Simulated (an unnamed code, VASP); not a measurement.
**Two plane-wave programs on Al3Cu**

The input INCAR:

```
PREC = Accurate ; ENCUT = 520
EDIFF = 1E-7 ; ISMEAR = 0
SIGMA = 0.1 ; LREAL = F
LASPH = T ; NELM = 60
ALGO = Fast ; ISIF = 2
LWAVE = F ; LCHARG = T
GGA = PS ; LELF = T
LVHAR = T ; NBANDS = 18
```

The input KPOINTS:

```
Automatic mesh
0
Gamma
  12 12 12
```

POSCAR

```
Al3Cu
1.0
    3.8530343850      0.0000000000      0.0000000000
    0.0000000000      3.8530343850      0.0000000000
    0.0000000000      0.0000000000      3.8530343850
Al Cu
3 1
Direct
    0.0000000000      0.5000000000      0.5000000000
    0.5000000000      0.0000000000      0.5000000000
    0.5000000000      0.5000000000      0.0000000000
    0.0000000000      0.0000000000      0.0000000000
```

Input for the unnamed code:

```yaml
crystal:
  lattice:
    - [3.853034385, 0.0, 0.0]
    - [0.0, 3.853034385, 0.0]
    - [0.0, 0.0, 3.853034385]
  atoms:
    - { symbol: Al, position: [0.0, 0.5, 0.5] }
    - { symbol: Al, position: [0.5, 0.0, 0.5] }
    - { symbol: Al, position: [0.5, 0.5, 0.0] }
    - { symbol: Cu, position: [0.0, 0.0, 0.0] }
basis:
  ecutwfc: 420
kpoints:
  mp_grid: { grid: [12, 12, 12] }
hamiltonian:
  xc: pbesol
scf:
  occupations: { method: gaussian, width: 0.1 }
output:
  forces: true
  stress: true
  eigenvalues: true
  write_density: true
  write_potential: true
  elf: true
  volumetric_format: npy
```

Alike in both runs: task single point; functional PBEsol; k mesh 12 × 12 × 12; occupations gaussian, width 0.1 eV; no spin polarisation.

```csv
,VASP,unnamed code
version,VASP 6.6.1,unnamed code
potentials or method,"VASP PAW PBE potentials, release 64 (Al, Cu)","scalar-relativistic, plane waves, PAW"
plane-wave cutoff (eV),520,420
valence electrons in the cell,20,28
```

The unnamed code gave:

```
gap on the k mesh at the Fermi level (eV) : none
pressure (GPa)                            : 3.3
```

Which values does VASP return?

gap on the k mesh at the Fermi level (eV): none; pressure (GPa): 3.6.

VASP's potentials were made for PBE, not for PBEsol. A gap of «none» marks a metal or a gap that the smearing closes. With one functional, cell and mesh, what is left measures potentials, basis and numerics. VASP's potentials hold 20 valence electrons a cell and the unnamed code's 28, so a difference there can come from the potentials and not from the codes.

How long it took:

|  | unnamed code | VASP |
| --- | --- | --- |
| wall time | 3.3 s | not given |
| run on | 1 thread | 1 core |
| processor | Intel Xeon 6975P-C (Granite Rapids) | Intel Xeon Platinum 8375C (Ice Lake) |
| launch command | `dft run input.yaml --threads 1 --pin off --max-ram 2560MiB --backend cpu --events-out ev --progress --plain --runs-dir out` | `mpirun -np 1 vasp_std > vasp.out` |

Each run was timed once on a host shared with other jobs, which can slow it. A time includes anything else that the run computed. The unnamed code was a development build. These times show the scale of the cost.
